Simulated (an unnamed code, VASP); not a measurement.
# One calculation of C, two programs

The input POSCAR:

```
C
1.0
    1.1906318542      0.6874091321      7.9967816867
   -1.1906318542      0.6874091321      7.9967816867
    0.0000000000     -1.3748182641      7.9967816867
C
4
Direct
    0.9128300000      0.9128300000      0.9128300000
    0.2461500000      0.2461500000      0.2461500000
    0.7538500000      0.7538500000      0.7538500000
    0.0871700000      0.0871700000      0.0871700000
```

File INCAR.step1:

```
SYSTEM = C
PREC = Accurate
ENCUT = 520
ISMEAR = -1
SIGMA = 0.1
LREAL = .FALSE.
LASPH = .TRUE.
NELM = 60
NBANDS = 16
GGA = PE
ALGO = Normal
EDIFF = 1E-4
LWAVE = .TRUE.
LCHARG = .FALSE.
```

The input INCAR.step2:

```
SYSTEM = C
PREC = Accurate
ENCUT = 520
EDIFF = 1E-6
ISMEAR = -1
SIGMA = 0.1
LREAL = .FALSE.
LASPH = .TRUE.
NELM = 60
ALGO = Normal
ISIF = 2
LWAVE = .FALSE.
LCHARG = .TRUE.
METAGGA = R2SCAN
LMIXTAU = .TRUE.
LELF = .TRUE.
LVHAR = .TRUE.
NBANDS = 16
ISTART = 1
```

Contents of KPOINTS:

```
regular mesh
0
G
  11 11 11
  0 0 0
```

Input for the unnamed code:

```yaml
crystal:
  lattice:
    - [1.1906318542018166, 0.6874091320515162, 7.99678168672228]
    - [-1.1906318542018166, 0.6874091320515162, 7.99678168672228]
    - [0.0, -1.3748182641030324, 7.99678168672228]
  atoms:
    - { symbol: C, position: [0.91283, 0.91283, 0.91283] }
    - { symbol: C, position: [0.24615, 0.24615, 0.24615] }
    - { symbol: C, position: [0.75385, 0.75385, 0.75385] }
    - { symbol: C, position: [0.08717, 0.08717, 0.08717] }
basis:
  ecutwfc: 550.0
kpoints:
  mp_grid:
    grid: [11, 11, 11]
hamiltonian:
  xc: r2scan
scf:
  occupations:
    method: fermi_dirac
    width: 0.1
output:
  stress: true
```

Alike in both runs: task single point; functional r2SCAN; k mesh 11 × 11 × 11; occupations fermi-dirac, width 0.1 eV; no spin polarisation.

```csv
,VASP,unnamed code
version,VASP 6.6.1,unnamed code
potentials or method,"VASP PAW PBE potentials, release 64 (C), cutoff 520 eV","plane waves, PAW"
valence electrons in the cell,16,16
```

|  | VASP | unnamed code | unnamed code less VASP |
| --- | --- | --- | --- |
| pressure (GPa) | 25.8 | 25.2 | -0.60 |
| traceless stress, the component that is largest in VASP (GPa) | -26.52 | -25.79 | +0.734 |

VASP's potentials were made for PBE, not for r2SCAN. The unnamed code's warnings: structure snapped to symmetry.
